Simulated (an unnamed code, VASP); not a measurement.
## PbS: VASP beside the unnamed code

POSCAR

```
PbS
1.0
    0.0000000000      3.3009774936      3.3009774936
    3.3009774936      0.0000000000      3.3009774936
    3.3009774936      3.3009774936      0.0000000000
Pb S
1 1
Direct
    0.0000000000      0.0000000000      0.0000000000
    0.2500000000      0.2500000000      0.2500000000
```

The input INCAR.step1:

```
SYSTEM = PbS
  PREC = Accurate
  ENCUT = 520
  EDIFF = 1E-5
  ISMEAR = 0
  SIGMA = 0.01
  LREAL = .False.
  LASPH = .True.
  NELM = 80
  ALGO = Normal
  ISIF = 2
  LWAVE = .True.
  LCHARG = .False.
  NBANDS = 17
  GGA = PE
```

File INCAR.step2:

```
SYSTEM = PbS
  PREC = Accurate
  ENCUT = 520
  EDIFF = 1E-7
  ISMEAR = 0
  SIGMA = 0.01
  LREAL = .False.
  LASPH = .True.
  NELM = 80
  ALGO = Normal
  ISIF = 2
  LWAVE = .False.
  LCHARG = .False.
  METAGGA = R2SCAN
  LHFCALC = .True.
  AEXX = 0.1
  LMIXTAU = .True.
  PRECFOCK = Normal
  NBANDS = 17
  ISTART = 1
```

Contents of KPOINTS:

```
regular mesh
0
Gamma
  4 4 4
  0 0 0
```

Input for the unnamed code:

```yaml
crystal:
  lattice:
    - [0.0, 3.3009774936, 3.3009774936]
    - [3.3009774936, 0.0, 3.3009774936]
    - [3.3009774936, 3.3009774936, 0.0]
  atoms:
    - { symbol: Pb, position: [0.0, 0.0, 0.0] }
    - { symbol: S, position: [0.25, 0.25, 0.25] }
kpoints:
  mp_grid: { grid: [4, 4, 4] }
  band_path:
    path:
      - [0.0, 0.0, 0.0]
      - [-0.5, -0.5, 0.0]
      - [-0.375, -0.375, 0.25]
      - [-0.375, 0.0, 0.375]
      - [0.0, 0.0, 0.5]
      - [-0.5, -0.25, 0.25]
      - [0.25, -0.5, -0.25]
      - [0.0, 0.5, 0.5]
    npoints: 1
hamiltonian:
  xc: r2scanh
scf:
  occupations: { method: fixed }
  n_extra_bands: 4
output:
  forces: true
  stress: true
  eigenvalues: true
  write_density: true
  write_potential: true
  elf: true
  volumetric_format: npy
```

Alike in both runs: task single point; functional r2SCANh; k mesh 4 × 4 × 4; no spin polarisation.

```csv
,VASP,unnamed code
version,VASP 6.6.1,unnamed code
potentials or method,"VASP PAW PBE potentials, release 64 (Pb_d, S)","plane waves, PAW"
plane-wave cutoff (eV),520,500
occupations,"gaussian, width 0.01 eV",fixed
valence electrons in the cell,20,20
```

The unnamed code gave:

- gap on the k mesh at the Fermi level (eV): 1.37
- pressure (GPa): -0.2

Problem. What did VASP give for the same quantities?

Solution. gap on the k mesh at the Fermi level (eV): 1.38; pressure (GPa): -0.2.

VASP's potentials were made for PBE, not for r2SCANh. The unnamed code's warnings: stress exchange threshold loose, stress scf threshold loose.

Spin-orbit coupling is off throughout.

Cost of the runs:

- unnamed code: 43 s of wall time on 2 threads of an Arm Neoverse V1, started by `dft run input.yaml --threads 2 --pin off --max-ram 2211MiB --backend cpu --events-out ev --progress --plain --runs-dir out`.

Each time is that of a single run on a host shared with other jobs, which can slow it. A run may also have computed things that aren't shown. The unnamed code was a development build.
